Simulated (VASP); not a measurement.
GaP: single point with PBE

Crystal: GaP.

```
Ga P
1.0
     0.03407    2.72540    2.72540
     2.72540    0.03407    2.72540
     2.75947    2.75947    0.00000
Ga P
1 1
Direct
  0.00166 0.00166 0.99834
  0.24834 0.24834 0.25166
```

This cell differs from its parent crystal: shear xy strain +2.5%.

```json
{
 "Program": "VASP 6.6.1",
 "Task": "single point",
 "Functional": "PBE",
 "Potentials or basis": "VASP PAW PBE potentials, release 64 (Ga_d, P)",
 "Cutoff": "520 eV",
 "k mesh": "4 × 4 × 4",
 "Occupations": "gaussian, width 0.01 eV",
 "Spin": "no spin polarisation",
 "Dipole correction": "no",
 "Further INCAR settings": "ALGO = Normal; EDIFF = 1e-06; NBANDS = 16"
}
```

The pressure is 2.9 GPa, the largest force is 0.005 eV/Å and the band gap on the k mesh is 1.40 eV, indirect (least direct gap 1.69 eV).

Forces in eV/Å, atoms in the order of the input:
```
Ga   0.000  0.000  0.005
P    0.000  0.000 -0.005
```

Stress tensor (GPa, compression positive):
```
 2.88 -1.69  0.00
-1.69  2.88  0.00
 0.00  0.00  2.84
```

Levels at points of the mesh, in eV from the valence-band top:
```csv
k point,band 6,band 7,band 8,band 9,band 10,band 11,band 12,band 13
"(0.00, 0.00, 0.00)",-12.60,-0.19,-0.10,0.00,1.69,3.62,3.79,3.91
"(0.50, 0.00, 0.00)",-10.47,-6.73,-1.32,-1.25,1.43,4.49,4.58,8.11
"(0.50, 0.50, 0.00)",-9.62,-6.88,-2.94,-2.64,1.40,1.84,10.43,10.54
"(0.00, 0.00, 0.50)",-10.58,-6.77,-1.20,-1.12,1.68,4.62,4.70,8.23
"(0.50, 0.00, 0.50)",-9.62,-6.87,-2.79,-2.79,1.53,1.70,10.39,10.45
```

Run time: 6.5 s on 1 thread of Intel(R) Xeon(R) 6975P-C (Granite Rapids), on a shared host, peak memory 0.16 GiB.

Caveat: the k points lie up to 0.50 Å⁻¹ apart; the cell differs from its parent crystal (shear xy strain +2.5%). A k mesh can miss the band edges.
